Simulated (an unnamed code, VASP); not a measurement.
CoO in VASP and in the unnamed code

```
Co O
1.0
     3.19765    0.00000    0.00000
    -1.59882    2.76924    0.00000
     0.00000    0.00000    5.22871
Co O
2 2
Direct
  0.00000 0.00000 0.00347
  0.33333 0.66667 0.50336
  0.00000 0.00000 0.37161
  0.33333 0.66667 0.87156
```

Alike in both runs: task single point; functional PBEsol; k mesh 18 × 18 × 8; occupations gaussian, width 0.1 eV; collinear spin.

|  | VASP | unnamed code |
| --- | --- | --- |
| version | VASP 6.6.1 | unnamed code |
| potentials or method | VASP PAW PBE potentials, release 64 (Co, O) | scalar-relativistic, plane waves, PAW |
| plane-wave cutoff (eV) | 520 | 420 |
| valence electrons in the cell | 30 | 46 |

|  | VASP | unnamed code | unnamed code less VASP |
| --- | --- | --- | --- |
| gap on the k mesh at the Fermi level (eV) | none | none | - |
| pressure (GPa) | -9.9 | -9.8 | +0.12 |
| traceless stress, the component that is largest in VASP (GPa) | 1.21 | 1.25 | +0.041 |
| rms of the force components (eV/Å) | 0.061 | 0.064 | +0.0025 |
| net moment per atom (μB) | 0.00 | 0.00 | 0.000 |
| size of the moment on the site where the two differ most (μB) | 2.24 | 2.09 | -0.148 |

VASP's potentials were made for PBE, not for PBEsol. Site moments also hang on the region over which each program counts them. Atom by atom the forces differ by 0.003 eV/Å (rms over components). A gap of «none» marks a metal or a gap that the smearing closes. The functional is the same, so the differences come from potentials, cutoffs and numerics. VASP's potentials hold 30 valence electrons a cell and the unnamed code's 46, so a difference there can come from the potentials and not from the codes.

How long it took:

|  | VASP | unnamed code |
| --- | --- | --- |
| wall time | not given | 81 s |
| run on | 1 core | 1 thread |
| processor | AMD EPYC 9R45 (Zen 5) | virtual AMD Turin (Zen 5) |
| launch command | `mpirun -np 1 vasp_std > vasp.out` | `dft run input.yaml --threads 1 --pin off --max-ram 2560MiB --backend cpu --events-out ev --progress --plain --runs-dir out` |

Each run was timed once on a host shared with other jobs, which can slow it. A time includes anything else that the run computed. The unnamed code was a development build.
